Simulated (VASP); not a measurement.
# Rh in VASP: single point with PBE

Aim: the single point of Rh with PBE.

Everything below comes from runs of VASP 6.6.1. Logs are shortened: lines on timing, memory, paths and dates and some standing lists are left out, and cuts for length are marked.

**1. The cell of the first run**

The cell holds a sublattice, 1 atom: a = 4.216 Å, b = 4.216 Å, c = 4.216 Å, α = 60.00°, β = 60.00°, γ = 60.00°.

**2. Single point, PBE**

Contents of INCAR:

```
SYSTEM = Rh
ALGO     = Normal         ! electronic algorithm
EDIFF    = 1E-6           ! SCF threshold, eV
ENCUT    = 400            ! plane-wave cutoff, eV
GGA      = PE             ! functional
GGA_COMPAT= .FALSE.      
ISIF     = 2              ! what is computed and relaxed
ISMEAR   = 0              ! smearing method
LASPH    = .TRUE.         ! aspherical terms in the spheres
LCHARG   = .TRUE.         ! write CHGCAR
LELF     = .TRUE.         ! ELF
LREAL    = .FALSE.        ! projectors in reciprocal space
LVHAR    = .TRUE.       
LWAVE    = .FALSE.        ! write WAVECAR
NBANDS   = 14             ! bands
NELM     = 120            ! most SCF steps
PREC     = Accurate       ! precision mode
SIGMA    = 0.1            ! smearing width, eV
```

Contents of KPOINTS:

```
k-points
0
G
  10 10 10
  0 0 0
```

Contents of POSCAR:

```
Rh
1.0
    0.0000000000      2.9814105800      2.9814105800
    2.9814105800      0.0000000000      2.9814105800
    2.9814105800      2.9814105800      0.0000000000
Rh
1
Direct
    0.0000000000      0.0000000000      0.0000000000
```

Potentials or basis: VASP PAW PBE potentials, release 64 (Rh_pv).

The run is started by

```sh
cat potpaw_PBE.64/Rh_pv/POTCAR > POTCAR
mpirun -np 1 vasp_std > vasp.out
```

OUTCAR:

```text
SYSTEM = Rh
   EDIFF = 1E-6
   ENCUT = 400
   GGA = PE
   ISIF = 2
   ISMEAR = 0
   LASPH = .TRUE.
   LREAL = .FALSE.
   NELM = 120
   PREC = Accurate

 ion  position               nearest neighbor table
   1  0.000  0.000  0.000-

  LATTYP: Found a face centered cubic cell.
 ALAT       =     5.9628211600

  Lattice vectors:

 A1 = (   0.0000000000,   2.9814105800,   2.9814105800)
 A2 = (   2.9814105800,   0.0000000000,   2.9814105800)
 A3 = (   2.9814105800,   2.9814105800,   0.0000000000)

Analysis of symmetry for initial positions (statically):
=====================================================================
 Subroutine PRICEL returns:
 Original cell was already a primitive cell.

 Routine SETGRP: Setting up the symmetry group for a
 face centered cubic supercell.

 Subroutine GETGRP returns: Found 48 space group operations
 (whereof 48 operations were pure point group operations)
 out of a pool of 48 trial point group operations.

The static configuration has the point symmetry O_h .

Analysis of symmetry for dynamics (positions and initial velocities):
=====================================================================
 Subroutine PRICEL returns:
 Original cell was already a primitive cell.

 Routine SETGRP: Setting up the symmetry group for a
 face centered cubic supercell.

 Subroutine GETGRP returns: Found 48 space group operations
 (whereof 48 operations were pure point group operations)
 out of a pool of 48 trial point group operations.

The dynamic configuration has the point symmetry O_h .

 Subroutine INISYM returns: Found 48 space group operations
 (whereof 48 operations are pure point group operations),
 and found     1 'primitive' translations

----------------------------------------------------------------------------------------

                                     Primitive cell

  volume of cell :      53.0024

  direct lattice vectors                    reciprocal lattice vectors
     0.000000000  2.981410580  2.981410580    -0.167705852  0.167705852  0.167705852
     2.981410580  0.000000000  2.981410580     0.167705852 -0.167705852  0.167705852
     2.981410580  2.981410580  0.000000000     0.167705852  0.167705852 -0.167705852

  length of vectors
     4.216351277  4.216351277  4.216351277     0.290475056  0.290475056  0.290475056

  position of ions in fractional coordinates (direct lattice)
     0.000000000  0.000000000  0.000000000

  ion indices of the primitive-cell ions
   primitive index   ion index
                 1           1

----------------------------------------------------------------------------------------

 KPOINTS: k-points

Automatic generation of k-mesh.
 Grid dimensions read from file:
 generate k-points for:   10   10   10

 Generating k-lattice:

  Cartesian coordinates                     Fractional coordinates (reciprocal lattice)
    -0.016770585  0.016770585  0.016770585     0.100000000  0.000000000  0.000000000
     0.016770585 -0.016770585  0.016770585     0.000000000  0.100000000  0.000000000
     0.016770585  0.016770585 -0.016770585     0.000000000  0.000000000  0.100000000

  Length of vectors
     0.029047506  0.029047506  0.029047506

  Shift w.r.t. Gamma in fractional coordinates (k-lattice)
     0.000000000  0.000000000  0.000000000

 Subroutine IBZKPT returns following result:
 ===========================================

 Found     47 irreducible k-points:

 Following reciprocal coordinates:
            Coordinates               Weight
  0.000000  0.000000  0.000000      1.000000
  0.100000  0.000000  0.000000      8.000000
  0.200000  0.000000  0.000000      8.000000
  0.300000  0.000000  0.000000      8.000000
  0.400000  0.000000  0.000000      8.000000
  0.500000  0.000000  0.000000      4.000000
[... 16 lines left out ...]
  0.300000  0.300000  0.000000      6.000000
  0.400000  0.300000  0.000000     24.000000
 [... further k-points ...]
   k-points           NKPTS =     47   k-points in BZ     NKDIM =     47   number of bands    NBANDS=     14
   number of dos      NEDOS =    301   number of ions     NIONS =      1
   total plane-waves  NPLWV =  21952
   dimension x,y,z NGX =    28 NGY =   28 NGZ =   28
   dimension x,y,z NGXF=    56 NGYF=   56 NGZF=   56
   ions per type =               1
   NGX,Y,Z   is equivalent  to a cutoff of  11.04, 11.04, 11.04 a.u.
   NGXF,Y,Z  is equivalent  to a cutoff of  22.08, 22.08, 22.08 a.u.
 SYSTEM =  Rh
   PREC   = accura    normal or accurate (medium, high low for compatibility)
   ISTART =      0    job   : 0-new  1-cont  2-samecut
   ICHARG =      2    charge: 1-file 2-atom 10-const
   ISPIN  =      1    spin polarized calculation?
   LNONCOLLINEAR =      F non collinear calculations
   LSORBIT =      F    spin-orbit coupling
   LASPH  =      T    aspherical Exc in radial PAW
   ENCUT  =  400.0 eV  29.40 Ry    5.42 a.u.   6.88  6.88  6.88*2*pi/ulx,y,z
   NELM   =    120;   NELMIN=  2; NELMDL= -5     # of ELM steps
   EDIFF  = 0.1E-05   stopping-criterion for ELM
   LREAL  =      F    real-space projection
[... 7 lines left out ...]
   TEBEG  =    0.0;   TEEND  =   0.0 temperature during run
   PSTRESS=    0.0 pullay stress
   NELECT =      15.0000    total number of electrons
   NUPDOWN=      -1.0000    fix difference up-down
   EMIN   =  10.00;   EMAX   =-10.00  energy-range for DOS
   EFERMI =   0.00;   METHOD = LEGACY
   ISMEAR =     0;   SIGMA  =   0.10  broadening in eV -4-tet -1-fermi 0-gaus
   EFERMI_NEDOS =   21; number of points for ismear=-14 and -15
   IALGO  =     38    algorithm
   IMIX   =      4    mixing-type and parameters
     AMIX     =   0.40;   BMIX     =  1.00
     AMIX_MAG =   1.60;   BMIX_MAG =  1.00
  volume/ion in A,a.u.               =      53.00       357.68
  Fermi-wavevector in a.u.,A,eV,Ry     =   1.074831  2.031136 15.718286  1.155261
  Thomas-Fermi vector in A             =   2.210670
   LORBIT       =      0    0 simple, 1 ext, 2 COOP (PROOUT), +10 PAW based schemes
   GGA     = PE    functional components
   LHFCALC =     F    Hartree Fock is set to
   AEXX    =    0.0000 exact exchange contribution
   IVDW    =     0    specifies the selected vdW correction
   LEPSILON=     F    determine dielectric tensor
   LRPA    =     F    only Hartree local field effects (RPA)
 non-spin polarized calculation
 Gauss-broadening in eV      SIGMA  =   0.10
  energy-cutoff  :      400.00
  volume of cell :       53.00
 maximum number of plane-waves:       982
   NGX = 13   NGY = 13   NGZ = 13

 number of electron      14.9999998 magnetization

 Free energy of the ion-electron system (eV)
  ---------------------------------------------------
  ext. energy  EPLUGINS =         0.00000000
  ---------------------------------------------------
  free energy    TOTEN  =        -2.38091826 eV

  energy without entropy =       -2.30954728  energy(sigma->0) =       -2.34523277

 E-fermi :  -0.7496     XC(G=0):  -7.0056

 val. band max:       -0.7535957550   @ k =  -0.4000   0.5000   0.1000
 cond. band min:      -0.7494304786   @ k =   0.3000   0.2000   0.1000
 fundamental gap:      0.0041652764
 Fermi energy:        -0.7495843427

 k-point     1 :       0.0000    0.0000    0.0000
  band No.  band energies     occupation
      1     -45.3146      2.00000
      2     -45.3146      2.00000
      3     -45.3146      2.00000
      4      -2.4301      2.00000
      5      -1.0885      2.00000
      6      -1.0885      2.00000
      7      -1.0885      2.00000
      8      -0.8722      1.91704
      9      -0.8722      1.91704
     10      10.1237      0.00000
     11      10.1237      0.00000
     12      10.1237      0.00000
     13      11.1480      0.00000
     14      13.0838      0.00000

 k-point     2 :       0.1000    0.0000    0.0000
  band No.  band energies     occupation
      1     -45.3150      2.00000
      2     -45.3148      2.00000
      3     -45.3148      2.00000
      4      -2.2969      2.00000
      5      -1.0982      2.00000
      6      -1.0708      1.99999
      7      -1.0708      1.99999
      8      -0.8761      1.92653
      9      -0.8761      1.92653
     10       8.7856      0.00000
     11       9.9577      0.00000
     12       9.9577      0.00000
     13      10.9979      0.00000
     14      13.2025      0.00000

 k-point     3 :       0.2000    0.0000    0.0000
  band No.  band energies     occupation
      1     -45.3158      2.00000
      2     -45.3148      2.00000
      3     -45.3148      2.00000
      4      -1.9296      2.00000
      5      -1.0864      2.00000
      6      -1.0428      1.99997
      7      -1.0428      1.99997
      8      -0.8660      1.90018
      9      -0.8660      1.90017
     10       6.6846      0.00000
     11       9.5968      0.00000
     12       9.5968      0.00000
     13      10.8808      0.00000
     14      12.8713      0.00000
[... 324 lines left out ...]
 k-point    23 :       0.3000    0.3000    0.0000
  band No.  band energies     occupation
      1     -45.3165      2.00000
      2     -45.3155      2.00000
      3     -45.3155      2.00000
      4      -1.3664      2.00000
      5      -1.2900      2.00000
      6      -0.8360      1.77840
      7      -0.8360      1.77840
      8      -0.7704      1.23183
      9      -0.5246      0.00146
     10       6.2215      0.00000
     11       7.1093      0.00000
     12       7.1093      0.00000
     13       9.0923      0.00000
     14       9.5447      0.00000

 k-point    24 :       0.4000    0.3000    0.0000
  band No.  band energies     occupation
      1     -45.3168      2.00000
      2     -45.3158      2.00000
      3     -45.3157      2.00000
      4      -1.3416      2.00000
      5      -1.3001      2.00000
      6      -0.8397      1.79729
      7      -0.8210      1.68748
      8      -0.7206      0.68162
      9       0.1332      0.00000
     10       4.9729      0.00000
     11       6.2073      0.00000
     12       6.8165      0.00000
     13       9.0240      0.00000
     14      10.1001      0.00000

 [... further k-points ...]
[... 5 lines left out ...]
  --------------------------------------------------------------------------------------
  -------------------------------------------------------------------------------------
  Total       -2.6449525     -2.6449525     -2.6449525     -0.0000000     -0.0000000     -0.0000000
  in kB      -79.9526929    -79.9526929    -79.9526929     -0.0000000     -0.0000000     -0.0000000
  external PRESSURE =     -79.9526929 kB  Pullay stress =       0.0000000 kB

 VOLUME and BASIS-vectors are now :
 -----------------------------------------------------------------------------
  energy-cutoff  :      400.00
  volume of cell :       53.00
      direct lattice vectors                 reciprocal lattice vectors
     0.000000000  2.981410580  2.981410580    -0.167705852  0.167705852  0.167705852
     2.981410580  0.000000000  2.981410580     0.167705852 -0.167705852  0.167705852
     2.981410580  2.981410580  0.000000000     0.167705852  0.167705852 -0.167705852

 POSITION                                       TOTAL-FORCE (eV/Angst)
 -----------------------------------------------------------------------------------
      0.00000      0.00000      0.00000         0.000000      0.000000      0.000000
 -----------------------------------------------------------------------------------
    total drift:                               -0.000000     -0.000000     -0.000000

  FREE ENERGIE OF THE ION-ELECTRON SYSTEM (eV)
  ---------------------------------------------------
  free  energy   TOTEN  =        -2.3809182617 eV

  energy  without entropy=       -2.3095472790  energy(sigma->0) =       -2.34523277
```

Wall time 17 s (1 thread of Intel Xeon Platinum 8375C at 2.90GHz (Ice Lake), shared host); peak memory 0.16 GiB.

Results:

- Free energy: -2.3809 eV
- Pressure: -8.0 GPa
